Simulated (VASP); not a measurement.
Runs of VASP 6.6.1 on N. The structure is that of space group P6_3/mmc (No. 194), or close to it. The cells are those of the table. 

```tsv
cell	gap on the mesh (eV)	pressure (GPa)	moment (μB)
a = 3.683, b = 3.683, c = 5.713 Å, angles 90.0, 90.0, 120.0°, 2 atoms	(a)	-0.4	6.00
a = 3.683, b = 3.683, c = 5.802 Å, angles 90.0, 90.0, 120.0°, 2 atoms	2.13	-0.4	6.00
a = 3.629, b = 3.629, c = 5.978 Å, angles 90.0, 90.0, 120.0°, 2 atoms	2.14	-0.4	6.00
a = 3.629, b = 3.629, c = 6.067 Å, angles 90.0, 90.0, 120.0°, 2 atoms	2.17	-0.4	6.00
a = 3.575, b = 3.575, c = 6.067 Å, angles 90.0, 90.0, 120.0°, 2 atoms	(b)	-0.4	6.00
```

Alike in all rows: task single point; level LDA; potentials or basis VASP PAW LDA potentials, release 64 (N); spin collinear, ferromagnetic start; k mesh 12 × 12 × 6; cutoff (eV) 520; smearing gaussian 0.05 eV.

Question: Fill in the values left out.

Answer: (a) 2.08; (b) 2.07.

Caveats: the nearest neighbours stand farther apart than a usual bond.

A k mesh can miss the band edges.

Timing: 5 timed runs behind this (LDA single point; inputs of 2 atoms) took 2.3 to 4.4 min of wall time each (median 2.5 min), on one MPI rank of AMD EPYC 7R43 (Zen 3). Launch command: `mpirun -np 1 vasp_std > vasp.out`. The hosts were shared, so the times are rough.
